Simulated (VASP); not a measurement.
# VRe3F (Pm-3m) in VASP: further runs

The runs below take VRe3F through single point, with PBE.

All numbers are computed with VASP 6.6.1; they aren't measurements. Logs are shortened: lines on timing, memory, paths and dates and some standing lists are left out, and cuts for length are marked.

## (1) The cell of the first run

The structure is cubic, space group Pm-3m (No. 221). Conventional cell: a = 4.148 Å, b = 4.148 Å, c = 4.148 Å, α = 90.00°, β = 90.00°, γ = 90.00°. Within 3.9 Å of V (site symmetry m-3m) lie 12 Re at 2.93 Å and 8 F at 3.59 Å. Within 2.7 Å of Re (site symmetry 4/mmm) lie 2 F at 2.07 Å. F (site symmetry m-3m) has 6 Re at 2.07 Å within 2.7 Å.

The cell was built from a structure type or drawn by symmetry, and may not be a known phase.

## (2) Single point, PBE

File INCAR:

```
SYSTEM = VRe3F
PREC = Accurate
ENCUT = 600
EDIFF = 1E-6
ISMEAR = 0
SIGMA = 0.1
LREAL = .FALSE.
LASPH = .TRUE.
NELM = 120
ALGO = Normal
ISIF = 2
LWAVE = .FALSE.
LCHARG = .TRUE.
GGA = PE
LELF = .TRUE.
LVHAR = .TRUE.
NBANDS = 40
GGA_COMPAT = .FALSE.
```

File KPOINTS:

```
regular mesh
0
G
  10 10 10
  0 0 0
```

File POSCAR:

```
VRe3F
1.0
    4.1475613590      0.0000000000      0.0000000000
    0.0000000000      4.1475613590      0.0000000000
    0.0000000000      0.0000000000      4.1475613590
V Re F
1 3 1
Direct
    0.5000000000      0.5000000000      0.5000000000
    0.0000000000      0.5000000000      0.0000000000
    0.5000000000      0.0000000000      0.0000000000
    0.0000000000      0.0000000000      0.5000000000
    0.0000000000      0.0000000000      0.0000000000
```

Potentials or basis: VASP PAW PBE potentials, release 64 (V_sv, Re_sv_GW, F).

Started as:

```
cat potpaw_PBE.64/V_sv/POTCAR potpaw_PBE.64/Re_sv_GW/POTCAR potpaw_PBE.64/F/POTCAR > POTCAR
mpirun -np 1 vasp_std > vasp.out
```

OUTCAR:

```text
SYSTEM = VRe3F
   PREC = Accurate
   ENCUT = 600
   EDIFF = 1E-6
   ISMEAR = 0
   LREAL = .FALSE.
   LASPH = .TRUE.
   NELM = 120
   ISIF = 2
   GGA = PE

 ion  position               nearest neighbor table
   1  0.500  0.500  0.500-   2 2.93   3 2.93   4 2.93   2 2.93   3 2.93   3 2.93   4 2.93   3 2.93
                             2 2.93   4 2.93   2 2.93   4 2.93
   2  0.000  0.500  0.000-   5 2.07   5 2.07   4 2.93   1 2.93   1 2.93   4 2.93   3 2.93   4 2.93
                             3 2.93   4 2.93   1 2.93   3 2.93   1 2.93   3 2.93
   3  0.500  0.000  0.000-   5 2.07   5 2.07   4 2.93   1 2.93   1 2.93   4 2.93   1 2.93   2 2.93
                             1 2.93   2 2.93   4 2.93   2 2.93   4 2.93   2 2.93
   4  0.000  0.000  0.500-   5 2.07   5 2.07   3 2.93   1 2.93   2 2.93   3 2.93   2 2.93   1 2.93
                             2 2.93   2 2.93   1 2.93   3 2.93   3 2.93   1 2.93
   5  0.000  0.000  0.000-   2 2.07   3 2.07   4 2.07   4 2.07   2 2.07   3 2.07

  LATTYP: Found a simple cubic cell.
 ALAT       =     4.1475613590

  Lattice vectors:

 A1 = (   4.1475613590,   0.0000000000,   0.0000000000)
 A2 = (   0.0000000000,   4.1475613590,   0.0000000000)
 A3 = (   0.0000000000,   0.0000000000,   4.1475613590)

Analysis of symmetry for initial positions (statically):
=====================================================================
 Subroutine PRICEL returns:
 Original cell was already a primitive cell.

 Routine SETGRP: Setting up the symmetry group for a
 simple cubic supercell.

 Subroutine GETGRP returns: Found 48 space group operations
 (whereof 48 operations were pure point group operations)
 out of a pool of 48 trial point group operations.

The static configuration has the point symmetry O_h .

Analysis of symmetry for dynamics (positions and initial velocities):
=====================================================================
 Subroutine PRICEL returns:
 Original cell was already a primitive cell.

 Routine SETGRP: Setting up the symmetry group for a
 simple cubic supercell.

 Subroutine GETGRP returns: Found 48 space group operations
 (whereof 48 operations were pure point group operations)
 out of a pool of 48 trial point group operations.

The dynamic configuration has the point symmetry O_h .

 Subroutine INISYM returns: Found 48 space group operations
 (whereof 48 operations are pure point group operations),
 and found     1 'primitive' translations

----------------------------------------------------------------------------------------

                                     Primitive cell

  volume of cell :      71.3475

  direct lattice vectors                    reciprocal lattice vectors
     4.147561359  0.000000000  0.000000000     0.241105535  0.000000000  0.000000000
     0.000000000  4.147561359  0.000000000     0.000000000  0.241105535  0.000000000
     0.000000000  0.000000000  4.147561359     0.000000000  0.000000000  0.241105535

  length of vectors
     4.147561359  4.147561359  4.147561359     0.241105535  0.241105535  0.241105535

  position of ions in fractional coordinates (direct lattice)
     0.500000000  0.500000000  0.500000000
     0.000000000  0.500000000  0.000000000
     0.500000000  0.000000000  0.000000000
     0.000000000  0.000000000  0.500000000
     0.000000000  0.000000000  0.000000000

  ion indices of the primitive-cell ions
   primitive index   ion index
                 1           1
                 2           2
                 3           3
                 4           4
                 5           5

----------------------------------------------------------------------------------------

 KPOINTS: regular mesh

Automatic generation of k-mesh.
 Grid dimensions read from file:
 generate k-points for:   10   10   10

 Generating k-lattice:

  Cartesian coordinates                     Fractional coordinates (reciprocal lattice)
     0.024110553  0.000000000  0.000000000     0.100000000  0.000000000  0.000000000
     0.000000000  0.024110553  0.000000000     0.000000000  0.100000000  0.000000000
     0.000000000  0.000000000  0.024110553     0.000000000  0.000000000  0.100000000

  Length of vectors
     0.024110553  0.024110553  0.024110553

  Shift w.r.t. Gamma in fractional coordinates (k-lattice)
     0.000000000  0.000000000  0.000000000

 Subroutine IBZKPT returns following result:
 ===========================================

 Found     56 irreducible k-points:

 Following reciprocal coordinates:
            Coordinates               Weight
  0.000000  0.000000  0.000000      1.000000
  0.100000  0.000000  0.000000      6.000000
  0.200000  0.000000  0.000000      6.000000
  0.300000  0.000000  0.000000      6.000000
  0.400000  0.000000  0.000000      6.000000
  0.500000  0.000000  0.000000      3.000000
[... 16 lines left out ...]
  0.200000  0.100000  0.100000     24.000000
  0.300000  0.100000  0.100000     24.000000
 [... further k-points ...]
   k-points           NKPTS =     56   k-points in BZ     NKDIM =     56   number of bands    NBANDS=     40
   number of dos      NEDOS =    301   number of ions     NIONS =      5
   total plane-waves  NPLWV =  46656
   dimension x,y,z NGX =    36 NGY =   36 NGZ =   36
   dimension x,y,z NGXF=    72 NGYF=   72 NGZF=   72
   ions per type =               1   3   1
   NGX,Y,Z   is equivalent  to a cutoff of  14.43, 14.43, 14.43 a.u.
   NGXF,Y,Z  is equivalent  to a cutoff of  28.86, 28.86, 28.86 a.u.
 SYSTEM =  VRe3F
   PREC   = accura    normal or accurate (medium, high low for compatibility)
   ISTART =      0    job   : 0-new  1-cont  2-samecut
   ICHARG =      2    charge: 1-file 2-atom 10-const
   ISPIN  =      1    spin polarized calculation?
   LNONCOLLINEAR =      F non collinear calculations
   LSORBIT =      F    spin-orbit coupling
   LASPH  =      T    aspherical Exc in radial PAW
   ENCUT  =  600.0 eV  44.10 Ry    6.64 a.u.   8.28  8.28  8.28*2*pi/ulx,y,z
   NELM   =    120;   NELMIN=  2; NELMDL= -5     # of ELM steps
   EDIFF  = 0.1E-05   stopping-criterion for ELM
   LREAL  =      F    real-space projection
   EDIFFG = 0.1E-04   stopping-criterion for IOM
   NSW    =      0    number of steps for IOM
   IBRION =     -1    ionic relax: 0-MD 1-quasi-New 2-CG
   NFREE  =      0    steps in history (QN), initial steepest desc. (CG)
   ISIF   =      2    stress and relaxation
   ISYM   =      2    0-nonsym 1-usesym 2-fastsym
   POTIM  = 0.5000    time-step for ionic-motion
   TEBEG  =    0.0;   TEEND  =   0.0 temperature during run
   PSTRESS=    0.0 pullay stress
   NELECT =      65.0000    total number of electrons
   NUPDOWN=      -1.0000    fix difference up-down
   EMIN   =  10.00;   EMAX   =-10.00  energy-range for DOS
   EFERMI =   0.00;   METHOD = LEGACY
   ISMEAR =     0;   SIGMA  =   0.10  broadening in eV -4-tet -1-fermi 0-gaus
   EFERMI_NEDOS =   21; number of points for ismear=-14 and -15
   IALGO  =     38    algorithm
   IMIX   =      4    mixing-type and parameters
     AMIX     =   0.40;   BMIX     =  1.00
     AMIX_MAG =   1.60;   BMIX_MAG =  1.00
  volume/ion in A,a.u.               =      14.27        96.30
  Fermi-wavevector in a.u.,A,eV,Ry     =   1.587035  2.999061 34.268717  2.518680
  Thomas-Fermi vector in A             =   2.686254
   LORBIT       =      0    0 simple, 1 ext, 2 COOP (PROOUT), +10 PAW based schemes
   GGA     = PE    functional components
   LHFCALC =     F    Hartree Fock is set to
   AEXX    =    0.0000 exact exchange contribution
   IVDW    =     0    specifies the selected vdW correction
   LEPSILON=     F    determine dielectric tensor
   LRPA    =     F    only Hartree local field effects (RPA)
 non-spin polarized calculation
 Gauss-broadening in eV      SIGMA  =   0.10
  energy-cutoff  :      600.00
  volume of cell :       71.35
 maximum number of plane-waves:      2408
 NGX is ok and might be reduce to    36
   NGX = 17   NGY = 17   NGZ = 17

 number of electron      65.0000006 magnetization

 Free energy of the ion-electron system (eV)
  ---------------------------------------------------
  ext. energy  EPLUGINS =         0.00000000
  ---------------------------------------------------
  free energy    TOTEN  =       -47.05995830 eV

  energy without entropy =      -47.03269696  energy(sigma->0) =      -47.04632763

 E-fermi :  10.8230     XC(G=0): -13.1431

 val. band max:       10.8210714678   @ k =   0.4000   0.4000   0.0000
 cond. band min:      10.8386153522   @ k =   0.5000   0.3000   0.1000
 fundamental gap:      0.0175438844
 Fermi energy:        10.8229515416

 k-point     1 :       0.0000    0.0000    0.0000
  band No.  band energies     occupation
      1     -69.6636      2.00000
      2     -69.6109      2.00000
      3     -69.6109      2.00000
      4     -53.6497      2.00000
      5     -32.0773      2.00000
      6     -32.0773      2.00000
[... 32 lines left out ...]
     39      13.5700      0.00000
     40      13.5701      0.00000

 k-point     2 :       0.1000    0.0000    0.0000
  band No.  band energies     occupation
      1     -69.6622      2.00000
      2     -69.6122      2.00000
      3     -69.6112      2.00000
      4     -53.6497      2.00000
      5     -32.0783      2.00000
      6     -32.0747      2.00000
[... 32 lines left out ...]
     39      13.3016      0.00000
     40      13.3958      0.00000

 k-point     3 :       0.2000    0.0000    0.0000
  band No.  band energies     occupation
      1     -69.6589      2.00000
      2     -69.6155      2.00000
      3     -69.6112      2.00000
      4     -53.6497      2.00000
      5     -32.0805      2.00000
      6     -32.0673      2.00000
[... 853 lines left out ...]
  band No.  band energies     occupation
      1     -69.6568      2.00000
      2     -69.6158      2.00000
      3     -69.6128      2.00000
      4     -53.6497      2.00000
      5     -32.1588      2.00000
      6     -32.0391      2.00000
[... 32 lines left out ...]
     39      13.1263      0.00000
     40      13.2219      0.00000

 k-point    24 :       0.3000    0.1000    0.1000
  band No.  band energies     occupation
      1     -69.6521      2.00000
      2     -69.6205      2.00000
      3     -69.6127      2.00000
      4     -53.6497      2.00000
      5     -32.1847      2.00000
      6     -32.0303      2.00000
[... 32 lines left out ...]
     39      12.8955      0.00000
     40      13.1910      0.00000

 [... further k-points ...]

------------------------ aborting loop because EDIFF is reached ----------------------------------------

  FORCE on cell =-STRESS in cart. coord.  units (eV):
  Direction    XX          YY          ZZ          XY          YZ          ZX
  --------------------------------------------------------------------------------------
  -------------------------------------------------------------------------------------
  Total       -0.1729405     -0.1729405     -0.1729405     -0.0000000     -0.0000000      0.0000000
  in kB       -3.8835484     -3.8835484     -3.8835484     -0.0000000     -0.0000000      0.0000000
  external PRESSURE =      -3.8835484 kB  Pullay stress =       0.0000000 kB

 VOLUME and BASIS-vectors are now :
 -----------------------------------------------------------------------------
  energy-cutoff  :      600.00
  volume of cell :       71.35
      direct lattice vectors                 reciprocal lattice vectors
     4.147561359  0.000000000  0.000000000     0.241105535  0.000000000  0.000000000
     0.000000000  4.147561359  0.000000000     0.000000000  0.241105535  0.000000000
     0.000000000  0.000000000  4.147561359     0.000000000  0.000000000  0.241105535

 POSITION                                       TOTAL-FORCE (eV/Angst)
 -----------------------------------------------------------------------------------
      2.07378      2.07378      2.07378         0.000000      0.000000      0.000000
      0.00000      2.07378      0.00000         0.000000      0.000000      0.000000
      2.07378      0.00000      0.00000         0.000000      0.000000      0.000000
      0.00000      0.00000      2.07378         0.000000      0.000000      0.000000
      0.00000      0.00000      0.00000         0.000000      0.000000      0.000000
 -----------------------------------------------------------------------------------
    total drift:                                0.000000      0.000000     -0.000000

  FREE ENERGIE OF THE ION-ELECTRON SYSTEM (eV)
  ---------------------------------------------------
  free  energy   TOTEN  =       -47.0599582988 eV

  energy  without entropy=      -47.0326969572  energy(sigma->0) =      -47.04632763
```

It took 2 min on 1 thread of Intel Xeon 6975P-C (Granite Rapids), shared host; peak memory 0.32 GiB.

What came out:

* Free energy: -47.0600 eV
* Pressure: -0.4 GPa
* Band gap on the k mesh: zero (an odd number of electrons rules out a gap without spin polarisation)

Levels at points of the mesh, in eV from the Fermi level:
```csv
k point,band 29,band 30,band 31,band 32,band 33,band 34,band 35,band 36,band 37,band 38
"(0.00, 0.00, 0.00)",-1.26,-0.86,0.00,0.00,1.82,1.82,2.57,2.57,2.57,2.74
"(0.50, 0.00, 0.00)",-1.55,-1.27,-0.45,-0.10,-0.10,-0.05,0.50,0.54,0.57,0.57
"(0.50, 0.50, 0.00)",-2.13,-1.68,-1.07,-0.33,-0.01,-0.01,0.57,0.74,0.74,0.88
"(0.50, 0.50, 0.50)",-0.66,-0.18,-0.18,-0.18,0.69,0.69,0.69,2.38,2.38,2.42
```

Caveat: spin-orbit coupling is left out, which moves the levels of the heavy elements; an odd number of electrons without spin polarisation forces a metal; a magnetic or distorted state may lie lower; the run has no spin polarisation.

## (3) Single point, PBE

File INCAR:

```
SYSTEM = VRe3F
ALGO = Normal ; EDIFF = 1E-6
ENCUT = 600 ; GGA = PE
GGA_COMPAT = .False. ; ISIF = 2
ISMEAR = 0 ; LASPH = .True.
LCHARG = .False. ; LREAL = .False.
LWAVE = .False. ; NBANDS = 40
NELM = 120 ; PREC = Accurate
SIGMA = 0.1
```

File KPOINTS:

```
k-points
0
Gamma
  10 10 10
  0 0 0
```

POSCAR is that of step 2.

Potentials or basis: VASP PAW PBE potentials, release 64 (V_sv, Re_sv_GW, F).

Started as:

```
cat potpaw_PBE.64/V_sv/POTCAR potpaw_PBE.64/Re_sv_GW/POTCAR potpaw_PBE.64/F/POTCAR > POTCAR
mpirun -np 1 vasp_std > vasp.out
```

Wall time 2.5 min (1 thread of Intel Xeon 6975P-C (Granite Rapids), shared host); peak memory 0.32 GiB.

It converged, with:

* Free energy: -47.0600 eV
* Pressure: -0.4 GPa
* Band gap on the k mesh: zero (an odd number of electrons rules out a gap without spin polarisation)

Levels at points of the mesh, in eV from the Fermi level:
```tsv
k point	band 29	band 30	band 31	band 32	band 33	band 34	band 35	band 36	band 37	band 38
(0.00, 0.00, 0.00)	-1.26	-0.86	0.00	0.00	1.82	1.82	2.57	2.57	2.57	2.74
(0.50, 0.00, 0.00)	-1.55	-1.27	-0.45	-0.10	-0.10	-0.05	0.50	0.54	0.57	0.57
(0.50, 0.50, 0.00)	-2.13	-1.68	-1.07	-0.33	-0.01	-0.01	0.57	0.74	0.74	0.88
(0.50, 0.50, 0.50)	-0.66	-0.18	-0.18	-0.18	0.69	0.69	0.69	2.38	2.38	2.42
```

Caveat: spin-orbit coupling is left out, which moves the levels of the heavy elements; an odd number of electrons without spin polarisation forces a metal; a magnetic or distorted state may lie lower; the run has no spin polarisation. With open d or f shells a metallic result of PBE can be an artefact of self-interaction; +U or a hybrid may open a gap.
